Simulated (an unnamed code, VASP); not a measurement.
Na in VASP and in the unnamed code

```
Na
1.0
     3.76700   -0.03767   -0.03767
    -1.91612    3.28115   -0.01379
    -0.06154   -0.06154    6.15400
Na
2
Cartesian
  -0.0371 2.1595 1.5168
  1.8265 1.0224 4.5858
```

Change from the starting cell: equal xy, yz and zx shear strains of -2 %, crystal datasets.

Alike in both runs: task electric field gradients; functional PBEsol; k mesh 13 × 13 × 7; occupations fermi-dirac, width 0.05 eV; no spin polarisation.

|  | VASP | unnamed code |
| --- | --- | --- |
| version | VASP 6.6.1 | unnamed code |
| potentials or method | VASP PAW PBE potentials, release 64 (Na_pv), cutoff 520 eV | all-electron PAW with datasets made for the crystal, scalar-relativistic |

The unnamed code gave:

- pressure (GPa): -0.3
- traceless stress, the component that is largest in VASP (GPa): 0.07
- rms of the force components (eV/Å): 0.004
- size of Vzz on the site where it differs most (V/Å²): 0.2

Task: Which values does VASP return?

Result: Pressure (GPa): -0.3; traceless stress, the component that is largest in VASP (GPa): 0.07; rms of the force components (eV/Å): 0.005; size of Vzz on the site where it differs most (V/Å²): 0.2.

VASP's potentials were made for PBE, not for PBEsol. Atom by atom the forces differ by 0.000 eV/Å (rms over components). The unnamed code ran all-electron here, and VASP with PAW potentials.

Run times:

|  | VASP | unnamed code |
| --- | --- | --- |
| wall time | not given | 39 s |
| run on | 1 core | 1 thread |
| processor | Intel Xeon 8259CL | Arm Neoverse V2 |
| launch command | `mpirun -np 1 vasp_std > vasp.out` | `dft run input.yaml --threads 1 --pin off --max-ram 3072MiB --backend cpu --events-out ev --progress --plain --runs-dir out` |

Each run was timed once on a host shared with other jobs, which can slow it. A run may also have computed things that aren't shown. The unnamed code was a development build. These times show the scale of the cost.
